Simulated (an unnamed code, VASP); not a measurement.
## GaN in VASP and in the unnamed code

```
CELL_PARAMETERS angstrom
0.01849 2.10592 2.10592
2.10592 0.01849 2.10592
2.10592 2.10592 0.01849
ATOMIC_POSITIONS crystal
Ga 0.00000 0.00000 0.00000
N 0.50000 0.50000 0.50000
```

Change from the starting cell: epitaxial_111 strain -1.0%.

Alike in both runs: task single point; functional r2SCAN; k mesh 10 × 10 × 10; occupations fermi-dirac, width 0.02 eV; non-collinear spin, spin-orbit coupling.

|  | VASP | unnamed code |
| --- | --- | --- |
| version | VASP 6.6.1 | unnamed code |
| potentials or method | VASP PAW PBE potentials, release 64 (Ga_d, N) | plane waves, PAW |
| plane-wave cutoff (eV) | 520 | 500 |
| valence electrons in the cell | 18 | 18 |

|  | VASP | unnamed code | unnamed code less VASP |
| --- | --- | --- | --- |
| pressure (GPa) | 5.7 | 4.3 | -1.44 |
| traceless stress, the component that is largest in VASP (GPa) | -2.14 | -2.15 | -0.010 |

VASP's potentials were made for PBE, not for r2SCAN. With one functional, cell and mesh, what is left measures potentials, basis and numerics.

How long it took:

|  | VASP | unnamed code |
| --- | --- | --- |
| wall time | not given | 11 s |
| run on | 1 core | 2 threads |
| processor | Intel Xeon 8259CL | AMD EPYC 7R13 (Zen 3) |
| GPUs | none | 1 NVIDIA H100 GPU |
| launch command | `mpirun -np 1 vasp_ncl > vasp.out` | not recorded |

Each run was timed once on a host shared with other jobs, which can slow it. A run may also have computed things that aren't shown. The unnamed code was a development build.
